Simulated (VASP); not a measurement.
CaB26P27 (a cell with a defect): electric field gradients with PBE

CaB26P27 (a cell with a defect):

```
CELL_PARAMETERS angstrom
0.00000 6.80700 6.80700
6.80700 0.00000 6.80700
6.80700 6.80700 0.00000
ATOMIC_POSITIONS crystal
Ca 0.00000 0.00000 0.00000
B 0.00000 0.00000 0.33333
B 0.00000 0.00000 0.66667
B 0.00000 0.33333 0.00000
B 0.00000 0.33333 0.33333
B 0.00000 0.33333 0.66667
B 0.00000 0.66667 0.00000
B 0.00000 0.66667 0.33333
B 0.00000 0.66667 0.66667
B 0.33333 0.00000 0.00000
B 0.33333 0.00000 0.33333
B 0.33333 0.00000 0.66667
B 0.33333 0.33333 0.00000
B 0.33333 0.33333 0.33333
B 0.33333 0.33333 0.66667
B 0.33333 0.66667 0.00000
B 0.33333 0.66667 0.33333
B 0.33333 0.66667 0.66667
B 0.66667 0.00000 0.00000
B 0.66667 0.00000 0.33333
B 0.66667 0.00000 0.66667
B 0.66667 0.33333 0.00000
B 0.66667 0.33333 0.33333
B 0.66667 0.33333 0.66667
B 0.66667 0.66667 0.00000
B 0.66667 0.66667 0.33333
B 0.66667 0.66667 0.66667
P 0.08333 0.08333 0.08333
P 0.08333 0.08333 0.41667
P 0.08333 0.08333 0.75000
P 0.08333 0.41667 0.08333
P 0.08333 0.41667 0.41667
P 0.08333 0.41667 0.75000
P 0.08333 0.75000 0.08333
P 0.08333 0.75000 0.41667
P 0.08333 0.75000 0.75000
P 0.41667 0.08333 0.08333
P 0.41667 0.08333 0.41667
P 0.41667 0.08333 0.75000
P 0.41667 0.41667 0.08333
P 0.41667 0.41667 0.41667
P 0.41667 0.41667 0.75000
P 0.41667 0.75000 0.08333
P 0.41667 0.75000 0.41667
P 0.41667 0.75000 0.75000
P 0.75000 0.08333 0.08333
P 0.75000 0.08333 0.41667
P 0.75000 0.08333 0.75000
P 0.75000 0.41667 0.08333
P 0.75000 0.41667 0.41667
P 0.75000 0.41667 0.75000
P 0.75000 0.75000 0.08333
P 0.75000 0.75000 0.41667
P 0.75000 0.75000 0.75000
```

```
Program                : VASP 6.6.1
Task                   : electric field gradients
Functional             : PBE
Potentials or basis    : VASP PAW PBE potentials, release 64 (Ca_sv, B, P)
Cutoff                 : 520 eV
k mesh                 : 3 × 3 × 3
Occupations            : fermi-dirac, width 0.01 eV
Spin                   : collinear spin
Dipole correction      : no
Further INCAR settings : LREAL = Auto; ALGO = Normal; EDIFF = 1e-08; NBANDS = 148
```

```yaml
Pressure: 9.8 GPa
Largest_force: 12.524 eV/Å
Band_gap_on_the_k_mesh: zero (filled and empty bands overlap)
Net_moment: 1.00 μB per cell
Site_moments: Ca +0.27; B +0.01, +0.00, -0.00 (each value once); P +0.08, +0.01, +0.00 (each value once) μB
Largest_electric_field_gradient_by_atom: Ca +0.0; B +3.5, +0.0, -0.0, +0.1 (each value once); P -60.9, +11.4, +2.2, -0.5, +0.0 (each value once) V/Å²
Valence_electrons_inside_the_program's_atomic_spheres: Ca 9.82; B 1.93, 1.94 (each value once); P 2.73, 2.56, 2.57 (each value once)
```

Forces on the atoms (eV/Å):
```
Ca   0.000  0.000  0.000
B    0.073  0.073 -0.098
B   -0.073 -0.073 -0.098
B    0.073 -0.098  0.073
B    0.003 -0.003 -0.003
B    0.098 -0.073  0.073
B   -0.073 -0.098 -0.073
B    0.098  0.073 -0.073
B   -0.011  0.011  0.011
B   -0.098  0.073  0.073
B   -0.003  0.003 -0.003
B   -0.073  0.098  0.073
B   -0.003 -0.003  0.003
B    0.003  0.003  0.003
B    0.000  0.000 -0.027
B   -0.073  0.073  0.098
B    0.000 -0.027  0.000
B    0.027  0.000  0.000
B   -0.098 -0.073 -0.073
B    0.073  0.098 -0.073
B    0.011 -0.011  0.011
B    0.073 -0.073  0.098
B   -0.027  0.000  0.000
B    0.000  0.027  0.000
B    0.011  0.011 -0.011
B    0.000  0.000  0.027
B   -0.011 -0.011 -0.011
P    7.231  7.231  7.231
P    0.000  0.000  0.029
P   -7.231 -7.231  7.231
P    0.000  0.029  0.000
P   -0.029  0.000  0.000
P    0.008 -0.008  0.040
P   -7.231  7.231 -7.231
P    0.008  0.040 -0.008
P   -0.040 -0.008 -0.008
P    0.029  0.000  0.000
P    0.000 -0.029  0.000
P   -0.008  0.008  0.040
P    0.000  0.000 -0.029
P    0.001  0.001  0.001
P   -0.001 -0.001  0.001
P   -0.008  0.040  0.008
P   -0.001  0.001 -0.001
P   -0.040  0.008  0.008
P    7.231 -7.231 -7.231
P    0.040  0.008 -0.008
P   -0.008 -0.040 -0.008
P    0.040 -0.008  0.008
P    0.001 -0.001 -0.001
P    0.008 -0.040  0.008
P   -0.008 -0.008 -0.040
P    0.008  0.008 -0.040
P    0.000  0.000  0.000
```

Levels at points of the mesh, in eV from the Fermi level:
Spin up:
```
           k point  band 109  band 110  band 111  band 112  band 113  band 114  band 115  band 116
(0.00, 0.00, 0.00)     -0.71     -0.24     -0.24     -0.24      0.77      0.77      1.52      1.55
```
Spin down:
| k point | band 109 | band 110 | band 111 | band 112 | band 113 | band 114 |
| --- | --- | --- | --- | --- | --- | --- |
| (0.00, 0.00, 0.00) | -0.55 | -0.18 | -0.18 | -0.18 | 0.82 | 0.82 |

Electric field gradients, principal values (V/Å²):
| atom | least | middle | greatest (by size) |
| --- | --- | --- | --- |
| 1 Ca | -0.001 | -0.001 | 0.002 |
| 2 B | -1.690 | -1.807 | 3.497 |
| 3 B | -1.690 | -1.807 | 3.497 |
| 4 B | -1.690 | -1.807 | 3.497 |
| 5 B | -0.017 | -0.017 | 0.033 |
| 6 B | -1.690 | -1.807 | 3.497 |
| 7 B | -1.690 | -1.807 | 3.497 |
| 8 B | -1.690 | -1.807 | 3.497 |
| 9 B | 0.022 | 0.022 | -0.044 |
| 10 B | -1.690 | -1.807 | 3.497 |
| 11 B | -0.017 | -0.017 | 0.033 |
| 12 B | -1.690 | -1.807 | 3.497 |
| 13 B | -0.017 | -0.017 | 0.033 |
| 14 B | -0.017 | -0.017 | 0.033 |
| 15 B | -0.017 | -0.045 | 0.062 |
| 16 B | -1.690 | -1.807 | 3.497 |
| 17 B | -0.017 | -0.045 | 0.062 |
| 18 B | -0.017 | -0.045 | 0.062 |
| 19 B | -1.690 | -1.807 | 3.497 |
| 20 B | -1.690 | -1.807 | 3.497 |
| 21 B | 0.022 | 0.022 | -0.044 |
| 22 B | -1.690 | -1.807 | 3.497 |
| 23 B | -0.017 | -0.045 | 0.062 |
| 24 B | -0.017 | -0.045 | 0.062 |
| 25 B | 0.022 | 0.022 | -0.044 |
| 26 B | -0.017 | -0.045 | 0.062 |
| 27 B | 0.022 | 0.022 | -0.044 |
| 28 P | 30.451 | 30.451 | -60.903 |
| 29 P | -4.234 | -7.210 | 11.444 |
| 30 P | 30.451 | 30.451 | -60.902 |
| 31 P | -4.234 | -7.210 | 11.444 |
| 32 P | -4.234 | -7.210 | 11.444 |
| 33 P | -0.610 | -1.583 | 2.194 |
| 34 P | 30.451 | 30.451 | -60.902 |
| 35 P | -0.610 | -1.583 | 2.194 |
| 36 P | -0.611 | -1.583 | 2.194 |
| 37 P | -4.234 | -7.210 | 11.444 |
| 38 P | -4.234 | -7.210 | 11.444 |
| 39 P | -0.610 | -1.583 | 2.194 |
| 40 P | -4.234 | -7.210 | 11.444 |
| 41 P | 0.256 | 0.256 | -0.511 |
| 42 P | 0.255 | 0.256 | -0.511 |
| 43 P | -0.610 | -1.583 | 2.194 |
| 44 P | 0.255 | 0.256 | -0.511 |
| 45 P | -0.611 | -1.583 | 2.194 |
| 46 P | 30.451 | 30.451 | -60.902 |
| 47 P | -0.610 | -1.583 | 2.194 |
| 48 P | -0.611 | -1.583 | 2.194 |
| 49 P | -0.610 | -1.583 | 2.194 |
| 50 P | 0.255 | 0.256 | -0.511 |
| 51 P | -0.611 | -1.583 | 2.194 |
| 52 P | -0.611 | -1.583 | 2.194 |
| 53 P | -0.611 | -1.583 | 2.194 |
| 54 P | 0.000 | 0.000 | 0.000 |

Wall time 5.4 min on 1 × NVIDIA H100 80GB with 1 thread of Intel(R) Xeon(R) Platinum 8481C CPU @ 2.70GHz (Sapphire Rapids) (shared host), peak memory 1.9 GiB.

Caveat: without QUAD_EFG the Cq values of the log hold for a quadrupole moment of 1 mb, not for the nuclei.
